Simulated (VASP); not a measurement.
# C in VASP: single point with PBEsol

Aim: the single point of C with PBEsol.

Program: VASP 6.6.1. These are calculated values, not measurements. Logs are shortened: lines on timing, memory, paths and dates and some standing lists are left out, and cuts for length are marked.

## 1. The cell of the first run

The cell holds a sheet with vacuum, 2 atoms: a = 2.459 Å, b = 2.459 Å, c = 23.800 Å, α = 90.00°, β = 90.00°, γ = 120.00°.

## 2. Single point, PBEsol

The input, INCAR:

```
SYSTEM = C
PREC = Accurate
ENCUT = 520
EDIFF = 1E-6
ISMEAR = 0
SIGMA = 0.03
LREAL = .False.
LASPH = .True.
NELM = 120
ALGO = Normal
ISIF = 2
LWAVE = .False.
LCHARG = .False.
LDIPOL = .True.
IDIPOL = 3
DIPOL = 0.5 0.5 0.294
GGA = PS
NBANDS = 11
GGA_COMPAT = .False.
NELMDL = -8
```

The input, KPOINTS:

```
Automatic mesh
0
Gamma
  18 18 1
  0 0 0
```

The input, POSCAR:

```
C
1.0
    2.4588767940      0.0000000000      0.0000000000
   -1.2294383970      2.1294497684      0.0000000000
    0.0000000000      0.0000000000     23.8000000000
C
2
Direct
    0.3333333333      0.6666666667      0.2941176471
    0.6666666667      0.3333333333      0.2941176471
```

Potentials or basis: VASP PAW PBE potentials, release 64 (C).

Run with:

```bash
$ cat potpaw_PBE.64/C/POTCAR > POTCAR
$ mpirun -np 1 vasp_std > vasp.out
```

OUTCAR:

```text
SYSTEM = C
   PREC = Accurate
   ENCUT = 520
   EDIFF = 1E-6
   ISMEAR = 0
   LREAL = .False.
   LASPH = .True.
   NELM = 120
   ISIF = 2
   GGA = PS
   NELMDL = -8

 ion  position               nearest neighbor table
   1  0.333  0.667  0.294-   2 1.42   2 1.42   2 1.42
   2  0.667  0.333  0.294-   1 1.42   1 1.42   1 1.42

  LATTYP: Found a hexagonal cell.
 ALAT       =     2.4588767940
 C/A-ratio  =     9.6792161600

  Lattice vectors:

 A1 = (   2.4588767940,   0.0000000000,   0.0000000000)
 A2 = (  -1.2294383970,   2.1294497684,   0.0000000000)
 A3 = (   0.0000000000,   0.0000000000,  23.8000000000)

Analysis of symmetry for initial positions (statically):
=====================================================================
 Subroutine PRICEL returns:
 Original cell was already a primitive cell.

 Routine SETGRP: Setting up the symmetry group for a
 hexagonal supercell.

 Subroutine GETGRP returns: Found 24 space group operations
 (whereof 12 operations were pure point group operations)
 out of a pool of 24 trial point group operations.

The static configuration has the point symmetry C_6v.
 The point group associated with its full space group is D_6h.

Analysis of symmetry for dynamics (positions and initial velocities):
=====================================================================
 Subroutine PRICEL returns:
 Original cell was already a primitive cell.

 Routine SETGRP: Setting up the symmetry group for a
 hexagonal supercell.

 Subroutine GETGRP returns: Found 24 space group operations
 (whereof 12 operations were pure point group operations)
 out of a pool of 24 trial point group operations.

The dynamic configuration has the point symmetry C_6v.
 The point group associated with its full space group is D_6h.

 Subroutine INISYM returns: Found 24 space group operations
 (whereof 12 operations are pure point group operations),
 and found     1 'primitive' translations

----------------------------------------------------------------------------------------

                                     Primitive cell

  volume of cell :     124.6181

  direct lattice vectors                    reciprocal lattice vectors
     2.458876794  0.000000000  0.000000000     0.406689755  0.234802439  0.000000000
    -1.229438397  2.129449768  0.000000000     0.000000000  0.469604879  0.000000000
     0.000000000  0.000000000 23.800000000     0.000000000  0.000000000  0.042016807

  length of vectors
     2.458876794  2.458876794 23.800000000     0.469604879  0.469604879  0.042016807

  position of ions in fractional coordinates (direct lattice)
     0.333333333  0.666666667  0.294117647
     0.666666667  0.333333333  0.294117647

  ion indices of the primitive-cell ions
   primitive index   ion index
                 1           1
                 2           2

----------------------------------------------------------------------------------------

 KPOINTS: Automatic mesh

Automatic generation of k-mesh.
 Grid dimensions read from file:
 generate k-points for:   18   18    1

 Generating k-lattice:

  Cartesian coordinates                     Fractional coordinates (reciprocal lattice)
     0.022593875  0.013044580  0.000000000     0.055555556 -0.000000000  0.000000000
     0.000000000  0.026089160  0.000000000     0.000000000  0.055555556  0.000000000
     0.000000000  0.000000000  0.042016807     0.000000000  0.000000000  1.000000000

  Length of vectors
     0.026089160  0.026089160  0.042016807

  Shift w.r.t. Gamma in fractional coordinates (k-lattice)
     0.000000000  0.000000000  0.000000000

 Subroutine IBZKPT returns following result:
 ===========================================

 Found     37 irreducible k-points:

 Following reciprocal coordinates:
            Coordinates               Weight
  0.000000  0.000000  0.000000      1.000000
  0.055556  0.000000  0.000000      6.000000
  0.111111  0.000000  0.000000      6.000000
  0.166667  0.000000  0.000000      6.000000
  0.222222  0.000000  0.000000      6.000000
  0.277778  0.000000  0.000000      6.000000
[... 16 lines left out ...]
  0.333333  0.111111  0.000000     12.000000
  0.388889  0.111111  0.000000     12.000000
 [... further k-points ...]
   k-points           NKPTS =     37   k-points in BZ     NKDIM =     37   number of bands    NBANDS=     11
   number of dos      NEDOS =    301   number of ions     NIONS =      2
   total plane-waves  NPLWV =  58320
   dimension x,y,z NGX =    18 NGY =   18 NGZ =  180
   dimension x,y,z NGXF=    36 NGYF=   36 NGZF=  360
   ions per type =               2
   NGX,Y,Z   is equivalent  to a cutoff of  12.17, 12.17, 12.57 a.u.
   NGXF,Y,Z  is equivalent  to a cutoff of  24.34, 24.34, 25.15 a.u.
 SYSTEM =  C
   PREC   = accura    normal or accurate (medium, high low for compatibility)
   ISTART =      0    job   : 0-new  1-cont  2-samecut
   ICHARG =      2    charge: 1-file 2-atom 10-const
   ISPIN  =      1    spin polarized calculation?
   LNONCOLLINEAR =      F non collinear calculations
   LSORBIT =      F    spin-orbit coupling
   LASPH  =      T    aspherical Exc in radial PAW
   ENCUT  =  520.0 eV  38.22 Ry    6.18 a.u.   4.57  4.57 44.25*2*pi/ulx,y,z
   NELM   =    120;   NELMIN=  2; NELMDL= -8     # of ELM steps
   EDIFF  = 0.1E-05   stopping-criterion for ELM
   LREAL  =      F    real-space projection
   EDIFFG = 0.1E-04   stopping-criterion for IOM
   NSW    =      0    number of steps for IOM
   IBRION =     -1    ionic relax: 0-MD 1-quasi-New 2-CG
   NFREE  =      0    steps in history (QN), initial steepest desc. (CG)
   ISIF   =      2    stress and relaxation
   ISYM   =      2    0-nonsym 1-usesym 2-fastsym
   POTIM  = 0.5000    time-step for ionic-motion
   TEBEG  =    0.0;   TEEND  =   0.0 temperature during run
   PSTRESS=    0.0 pullay stress
   NELECT =       8.0000    total number of electrons
   NUPDOWN=      -1.0000    fix difference up-down
   EMIN   =  10.00;   EMAX   =-10.00  energy-range for DOS
   EFERMI =   0.00;   METHOD = LEGACY
   ISMEAR =     0;   SIGMA  =   0.03  broadening in eV -4-tet -1-fermi 0-gaus
   EFERMI_NEDOS =   21; number of points for ismear=-14 and -15
   IALGO  =     38    algorithm
   IMIX   =      4    mixing-type and parameters
     AMIX     =   0.40;   BMIX     =  1.00
     AMIX_MAG =   1.60;   BMIX_MAG =  1.00
  volume/ion in A,a.u.               =      62.31       420.48
  Fermi-wavevector in a.u.,A,eV,Ry     =   0.655508  1.238730  5.846292  0.429690
  Thomas-Fermi vector in A             =   1.726405
   LORBIT       =      0    0 simple, 1 ext, 2 COOP (PROOUT), +10 PAW based schemes
   GGA     = PS    functional components
   LHFCALC =     F    Hartree Fock is set to
   AEXX    =    0.0000 exact exchange contribution
   IVDW    =     0    specifies the selected vdW correction
   LEPSILON=     F    determine dielectric tensor
   LRPA    =     F    only Hartree local field effects (RPA)
 non-spin polarized calculation
 Gauss-broadening in eV      SIGMA  =   0.03
  energy-cutoff  :      520.00
  volume of cell :      124.62
 maximum number of plane-waves:      3410
   NGX =  9   NGY =  9   NGZ = 89

 dipolmoment           0.000000      0.000000     -0.000000 electrons x Angstroem

 number of electron       7.9999997 magnetization

 dipolmoment           0.000000      0.000000      0.000002 electrons x Angstroem

 Free energy of the ion-electron system (eV)
  ---------------------------------------------------
  ext. energy  EPLUGINS =         0.00000000
  ---------------------------------------------------
  free energy    TOTEN  =       -19.28211446 eV

  energy without entropy =      -19.28190550  energy(sigma->0) =      -19.28200998

 E-fermi :  -3.0352     XC(G=0):  -1.8289

 val. band max:       -3.0352256421   @ k =   0.3333   0.3333   0.0000
 cond. band min:      -3.0352256371   @ k =   0.3333   0.3333   0.0000
 fundamental gap:      0.0000000049
 Fermi energy:        -3.0352256395

 k-point     1 :       0.0000    0.0000    0.0000
  band No.  band energies     occupation
      1     -22.5890      2.00000
      2     -10.7425      2.00000
      3      -6.0382      2.00000
      4      -6.0382      2.00000
      5       0.3419      0.00000
      6       1.1170      0.00000
      7       1.3449      0.00000
      8       1.9496      0.00000
      9       2.2830      0.00000
     10       3.4046      0.00000
     11       3.8359      0.00000

 k-point     2 :       0.0556    0.0000    0.0000
  band No.  band energies     occupation
      1     -22.5157      2.00000
      2     -10.6545      2.00000
      3      -6.3367      2.00000
      4      -6.1974      2.00000
      5       0.4412      0.00000
      6       1.2181      0.00000
      7       1.4471      0.00000
      8       2.0511      0.00000
      9       2.3844      0.00000
     10       3.5054      0.00000
     11       3.9360      0.00000

 k-point     3 :       0.1111    0.0000    0.0000
  band No.  band energies     occupation
      1     -22.2959      2.00000
      2     -10.3915      2.00000
      3      -7.1571      2.00000
      4      -6.6198      2.00000
      5       0.7392      0.00000
      6       1.5212      0.00000
      7       1.7537      0.00000
      8       2.3556      0.00000
      9       2.6885      0.00000
     10       3.8078      0.00000
     11       4.2361      0.00000
[... 267 lines left out ...]
 k-point    23 :       0.3333    0.1111    0.0000
  band No.  band energies     occupation
      1     -18.8703      2.00000
      2     -13.9534      2.00000
      3     -10.0659      2.00000
      4      -6.5036      2.00000
      5       0.2999      0.00000
      6       5.4487      0.00000
      7       5.8186      0.00000
      8       6.3180      0.00000
      9       6.6604      0.00000
     10       7.1980      0.00000
     11       7.5595      0.00000

 k-point    24 :       0.3889    0.1111    0.0000
  band No.  band energies     occupation
      1     -17.8659      2.00000
      2     -15.2587      2.00000
      3     -10.2915      2.00000
      4      -5.5932      2.00000
      5      -0.9039      0.00000
      6       5.6671      0.00000
      7       6.9481      0.00000
      8       7.7512      0.00000
      9       8.1917      0.00000
     10       8.6756      0.00000
     11       9.0706      0.00000

 [... further k-points ...]

------------------------ aborting loop because EDIFF is reached ----------------------------------------

 vacuum level on the upper side and lower side of the slab       (xc-potential included)        -0.010        -0.010

  FORCE on cell =-STRESS in cart. coord.  units (eV):
  Direction    XX          YY          ZZ          XY          YZ          ZX
  --------------------------------------------------------------------------------------
  -------------------------------------------------------------------------------------
  Total        0.1121208      0.1121208     -0.0104179      0.0000000      0.0000000      0.0000000
  in kB        1.4415033      1.4415033     -0.1339394      0.0000000      0.0000000      0.0000000
  external PRESSURE =       0.9163557 kB  Pullay stress =       0.0000000 kB

 VOLUME and BASIS-vectors are now :
 -----------------------------------------------------------------------------
  energy-cutoff  :      520.00
  volume of cell :      124.62
      direct lattice vectors                 reciprocal lattice vectors
     2.458876794  0.000000000  0.000000000     0.406689755  0.234802439  0.000000000
    -1.229438397  2.129449768  0.000000000     0.000000000  0.469604879  0.000000000
     0.000000000  0.000000000 23.800000000     0.000000000  0.000000000  0.042016807

 POSITION                                       TOTAL-FORCE (eV/Angst)
 -----------------------------------------------------------------------------------
     -0.00000      1.41963      7.00000         0.000000      0.000000      0.000000
      1.22944      0.70982      7.00000        -0.000000     -0.000000     -0.000000
 -----------------------------------------------------------------------------------
    total drift:                                0.000000      0.000000      0.000020

  FREE ENERGIE OF THE ION-ELECTRON SYSTEM (eV)
  ---------------------------------------------------
  free  energy   TOTEN  =       -19.2821144558 eV

  energy  without entropy=      -19.2819054967  energy(sigma->0) =      -19.28200998

 vacuum level on the upper side and lower side of the slab         1.261         1.261
```

Wall time 1.7 min (1 thread of Intel Xeon (Emerald Rapids), shared host); peak memory 0.23 GiB.

Results:

```
Free energy            : -19.2821 eV
Band gap on the k mesh : zero (filled and empty bands touch)
```

Levels at points of the mesh, in eV from the Fermi level:
```
           k point  band 1  band 2  band 3  band 4  band 5  band 6  band 7  band 8  band 9
(0.00, 0.00, 0.00)  -19.55   -7.71   -3.00   -3.00    3.38    4.15    4.38    4.98    5.32
(0.50, 0.00, 0.00)  -14.24  -13.29   -6.43   -2.38    1.66    7.43   11.26   11.40   12.11
```

Caveat: the PAW data sets were made with another functional, which shifts forces and pressure a little.
